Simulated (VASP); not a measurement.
Crystal: Ge2Sb2Te.

```
CELL_PARAMETERS angstrom
0.00000 3.06195 6.74960
3.02858 0.00000 6.74960
3.02858 3.06195 0.00000
ATOMIC_POSITIONS crystal
Ge 0.36120 0.36120 0.63880
Ge 0.63880 0.63880 0.36120
Sb 0.75000 0.75000 0.75000
Sb 0.25000 0.25000 0.25000
Te 0.00000 0.00000 0.00000
```

The cell was generated, and may not be a known phase.

```yaml
Program: VASP 6.6.1
Task: relaxation of cell and atoms
Functional: PBE
Potentials_or_basis: VASP PAW PBE potentials, release 64 (Ge_d, Sb, Te)
Cutoff: 600 eV
k_mesh: 4 × 4 × 4
Occupations: gaussian, width 0.1 eV
Spin: no spin polarisation
```

At the start: pressure 15.4 GPa; volume 25.04 Å³/atom.

Problem. Where does the relaxation end?

Solution. Over 40 steps the energy falls by 508.8 meV/atom and the volume is 26.81 Å³/atom (+7.1 %); space group I4/mmm (No. 139, to 0.1 Å) before and after.

The path:
```csv
step,energy change (eV),largest force (eV/Å),pressure (GPa),volume (Å³)
1,0.0000,3.5879,15.36,125.18
2,-1.1490,0.1688,-5.07,173.75
3,-1.5009,0.8832,-1.13,153.70
4,-1.5007,0.9129,-0.98,153.10
5,-1.6037,0.9336,-0.79,150.04
6,-1.8941,0.9588,0.09,141.06
7,-1.8198,0.9140,5.49,123.92
8,-2.0034,0.8698,1.20,135.52
9,-2.0065,0.0647,3.46,127.77
10,-2.0439,0.5984,2.11,131.80
11,-2.1019,0.0089,0.47,134.47
12,-2.1020,0.0333,0.42,134.57
13,-2.1154,0.0267,0.00,135.57
14,-2.1242,0.1156,-0.66,137.38
15,-2.1355,0.1932,-0.18,135.89
16,-2.1389,0.2606,0.31,134.53
17,-2.1491,0.2096,0.24,134.55
18,-2.2315,0.1588,0.06,134.50
19,-2.2674,0.2173,0.43,133.87
20,-2.2957,0.1445,0.09,134.14
21,-2.2976,0.1028,0.01,134.22
22,-2.2975,0.1190,0.03,134.19
23,-2.2985,0.1227,0.04,134.19
24,-2.3011,0.1330,0.04,134.20
25,-2.3043,0.1510,0.08,134.22
26,-2.3059,0.1713,0.20,134.22
27,-2.3156,0.1678,0.20,134.25
28,-2.3437,0.1790,0.18,134.31
29,-2.3894,0.2198,0.19,134.41
30,-2.4151,0.3830,0.56,134.43
31,-2.4186,0.3114,0.36,134.45
32,-2.4423,0.3023,0.21,134.57
33,-2.4959,0.2900,-0.19,134.93
34,-2.5310,0.2191,-0.64,135.55
35,-2.5318,0.2357,-0.62,135.47
36,-2.5368,0.1968,-0.38,134.86
37,-2.5420,0.0844,0.26,133.31
38,-2.5420,0.0911,0.23,133.39
39,-2.5433,0.0591,0.16,133.60
40,-2.5441,0.0050,0.00,134.04
```

Final structure:
```
CELL_PARAMETERS angstrom
0.00000 2.96365 7.61741
2.96862 0.00000 7.61741
2.96862 2.96365 0.00000
ATOMIC_POSITIONS crystal
Ge 0.40998 0.40998 0.59002
Ge 0.59002 0.59002 0.40998
Sb 0.75000 0.75000 0.75000
Sb 0.25000 0.25000 0.25000
Te 0.00000 0.00000 0.00000
```

Caveat: the k points lie up to 0.39 Å⁻¹ apart in the final cell, too coarse for converged energies and pressures of a metal.

The PBE cell relaxation behind this (5 atoms in its input) needed 26 min of wall time on one MPI rank of Intel Xeon 6975P-C (Granite Rapids). Command: `mpirun -np 1 vasp_std > vasp.out`. The host was shared with other jobs, which can slow a run.
